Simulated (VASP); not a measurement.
Write the native input for VASP 6.6.1 that does the following.

```
Task                   : single point
Functional             : PBE
Potentials or basis    : VASP PAW PBE potentials, release 64 (Si)
Cutoff                 : 520 eV
k mesh                 : 2 × 2 × 2
Occupations            : gaussian, width 0.02 eV
Spin                   : no spin polarisation
Dipole correction      : no
Further INCAR settings : LREAL = Auto; ALGO = Normal; EDIFF = 1e-06; NBANDS = 48
```

The structure of Si (a cell with a defect) lies in POSCAR:

```
Si
1.0
    0.0000000000      5.4300000000      5.4300000000
    5.4300000000      0.0000000000      5.4300000000
    5.4300000000      5.4300000000      0.0000000000
Si
17
Direct
   -0.0091777164      0.0008679558     -0.0001869245
    0.0942352670      0.1358993554      0.1348897790
   -0.0091449355      0.0008324125      0.5084178637
    0.1309951197      0.1119658379      0.6284923573
   -0.0091936464      0.5094170350     -0.0001702578
    0.1309254144      0.6295383057      0.1109055249
    0.0564961326      0.4818384899      0.4807705341
    0.1309732044      0.6294818600      0.6285201657
    0.4681054328      0.0112794659      0.0102604972
    0.6191198895      0.1200812155      0.1190898711
    0.5086671271     -0.0258779926      0.5086282689
    0.6191318600      0.1200802947      0.6416237569
    0.5086093002      0.5096196133     -0.0269916206
    0.6191142726      0.6426295580      0.1190905157
    0.5086484346      0.5094981584      0.5086871087
    0.6808569982      0.6070732044      0.6059540516
    0.4575676796      0.3482498158      0.3469494475
```

These files were run (other wordings do the same):

INCAR

```
SYSTEM = Si
ALGO = Normal
EDIFF = 1E-6
ENCUT = 520
GGA = PE
ISIF = 2
ISMEAR = 0
LASPH = .TRUE.
LCHARG = .TRUE.
LELF = .TRUE.
LREAL = Auto
LVHAR = .TRUE.
LWAVE = .FALSE.
NBANDS = 48
NELM = 60
PREC = Accurate
SIGMA = 0.02
```

KPOINTS

```
k-points
0
G
  2 2 2
  0 0 0
```

Potentials or basis: VASP PAW PBE potentials, release 64 (Si).

Run with:

```sh
$ cat potpaw_PBE.64/Si/POTCAR > POTCAR
$ mpirun -np 1 vasp_std > vasp.out
```

It gave:

```yaml
Pressure: 4.7 GPa
Largest_force: 0.523 eV/Å
Band_gap_on_the_k_mesh: zero (bands 34 and 35 overlap by 0.08 eV)
```

Caveat: the k points lie up to 0.50 Å⁻¹ apart.

Wall time 2.2 min on 1 thread of Intel(R) Xeon(R) 6975P-C (Granite Rapids), on a shared host, peak memory 0.46 GiB.
